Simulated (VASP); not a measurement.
Write the native input for VASP 6.6.1 that does the following.

```
Task                   : single point
Functional             : PBEsol
Potentials or basis    : VASP PAW PBE potentials, release 64 (Si, Sc_sv, N)
Cutoff                 : 520 eV
k mesh                 : 1 × 1 × 1, shifted
Occupations            : fermi-dirac, width 0.05 eV
Spin                   : collinear spin
Dipole correction      : no
Further INCAR settings : LREAL = Auto; ALGO = Normal; EDIFF = 1e-06; NBANDS = 130; ISYM = 0
```

The structure of ScSi17N24 (a cell with a defect) lies in POSCAR:

```
ScSi17N24
1.0
    7.6247150000      0.0000000000      0.0000000000
   -3.8123570000      6.6031970000      0.0000000000
    0.0000000000      0.0000000000      8.7312990000
Si Sc N
17 1 24
Direct
    0.1682390000      0.7621640000      0.0837930000
    0.1687000000      0.7843460000      0.4165100000
    0.1683540000      0.7617850000      0.7495060000
    0.2289750000      0.3989520000      0.0766720000
    0.2286960000      0.3993170000      0.7554870000
    0.5918160000      0.8253860000      0.0822010000
    0.5988920000      0.8396600000      0.4159830000
    0.5903480000      0.8246910000      0.7507460000
    0.8296220000      0.2341520000      0.2494310000
    0.8292300000      0.2344680000      0.5828540000
    0.8241130000      0.2317690000      0.9162920000
    0.7608170000      0.5912950000      0.2486110000
    0.7609320000      0.5914940000      0.5840990000
    0.7639790000      0.5920390000      0.9164780000
    0.4126370000      0.1730270000      0.2423040000
    0.4130310000      0.1729240000      0.5895370000
    0.4036490000      0.1678440000      0.9164380000
    0.2581880000      0.4174970000      0.4159270000
    0.3291010000      0.6604890000      0.0829390000
    0.3432320000      0.7108220000      0.4157360000
    0.3284380000      0.6604010000      0.7506040000
    0.6707940000      0.3343140000      0.2456470000
    0.6706680000      0.3346940000      0.5861980000
    0.6636790000      0.3318790000      0.9165910000
    0.3368510000      0.0201910000      0.0806130000
    0.3231430000      0.0473890000      0.4158840000
    0.3373640000      0.0205040000      0.7517110000
    0.9700480000      0.3026220000      0.0810420000
    0.9574970000      0.2933640000      0.4163690000
    0.9694340000      0.3020150000      0.7512450000
    0.6966910000      0.6694930000      0.0816150000
    0.6804550000      0.6595780000      0.4164000000
    0.6958410000      0.6690410000      0.7512610000
    0.6753340000      0.9723250000      0.2453550000
    0.6740370000      0.9718370000      0.5870350000
    0.6674050000      0.9687800000      0.9162850000
    0.0238230000      0.7067580000      0.2502890000
    0.0238860000      0.7072810000      0.5830040000
    0.0253150000      0.6968020000      0.9165710000
    0.3184660000      0.3280820000      0.2221800000
    0.3172890000      0.3269660000      0.6095630000
    0.2931490000      0.3183960000      0.9159600000
```

These files were run (other wordings do the same):

INCAR

```
SYSTEM = ScSi17N24
ALGO = Normal
EDIFF = 1E-6
ENCUT = 520
GGA = PS
GGA_COMPAT = .False.
ISIF = 2
ISMEAR = -1
ISPIN = 2
ISYM = 0
LASPH = .True.
LCHARG = .False.
LMAXMIX = 4
LORBIT = 11
LREAL = Auto
LWAVE = .False.
MAGMOM = 0 0 0 0 0 0 0 0 0 0 0 0 0 0 0 0 0 1 0 0 0 0 0 0 0 0 0 0 0 0 0 0 0 0 0 0 0 0 0 0 0 0
NBANDS = 130
NELM = 200
PREC = Accurate
SIGMA = 0.05
```

KPOINTS

```
Automatic mesh
0
Gamma
  1 1 1
  0.25 0.25 0.25
```

Potentials or basis: VASP PAW PBE potentials, release 64 (Si, Sc_sv, N).

Launch:

```sh
$ cat potpaw_PBE.64/Si/POTCAR potpaw_PBE.64/Sc_sv/POTCAR potpaw_PBE.64/N/POTCAR > POTCAR
$ mpirun -np 1 vasp_std > vasp.out
```

Results of the run:

```
Pressure                                              : 6.6 GPa
Largest force                                         : 0.261 eV/Å
Band gap on the k mesh                                : 4.57 eV
Net moment                                            : 0.00 μB per cell
Valence electrons inside the program's atomic spheres : Si 1.65, 1.68, 1.73, 1.72, 1.66, 1.69, 1.70 (each value once); Sc 10.05; N 3.91, 3.92, 3.96, 3.93, 3.94, 3.89, 3.97, 3.98 (each value once)
```

Caveat: the PAW data sets were made with another functional, which shifts forces and pressure a little.

Run time: 31 min on 1 thread of Oxide Virtual Turin-like Processor (shared host), peak memory 0.95 GiB.
